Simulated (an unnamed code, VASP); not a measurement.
# One calculation of AlCo, two programs

```
CELL_PARAMETERS angstrom
-2.82259 0.00000 0.00000
0.00000 2.82259 2.82259
0.00000 2.82259 -2.82259
ATOMIC_POSITIONS crystal
Al 0.00000 0.97238 0.02762
Al 0.00000 0.52762 0.47238
Co 0.50000 0.46679 0.96679
Co 0.50000 0.03321 0.53321
```

Change from the starting cell: mode 4 (192.1 1/cm) frozen in, largest displacement +0.188 Å.

Alike in both runs: task single point; functional PBEsol; k mesh 22 × 16 × 16; occupations gaussian, width 0.15 eV; no spin polarisation.

```csv
,VASP,unnamed code
version,VASP 6.6.1,unnamed code
potentials or method,"VASP PAW PBE potentials, release 64 (Al, Co)","scalar-relativistic, plane waves, PAW"
plane-wave cutoff (eV),520,420
valence electrons in the cell,24,40
```

```csv
,VASP,unnamed code,unnamed code less VASP
gap on the k mesh at the Fermi level (eV),none,none,-
pressure (GPa),3.3,3.2,-0.13
"traceless stress, the component that is largest in VASP (GPa)",5.35,5.29,-0.060
rms of the force components (eV/Å),0.704,0.709,+0.0044
```

VASP's potentials were made for PBE, not for PBEsol. Atom by atom the forces differ by 0.009 eV/Å (rms over components). A gap of «none» marks a metal or a gap that the smearing closes. VASP's potentials hold 24 valence electrons a cell and the unnamed code's 40, so a difference there can come from the potentials and not from the codes.

Time and hardware:

- unnamed code: 30 s of wall time on 2 threads of an Intel Xeon Platinum 8259CL (Skylake/Cascade Lake), started by `dft run input.yaml --threads 2 --pin off --max-ram 5120MiB --backend cpu --events-out ev --progress --plain --runs-dir out`.

Each time is that of a single run on a host shared with other jobs, which can slow it. A time includes anything else that the run computed. The unnamed code was a development build. These times show the scale of the cost.
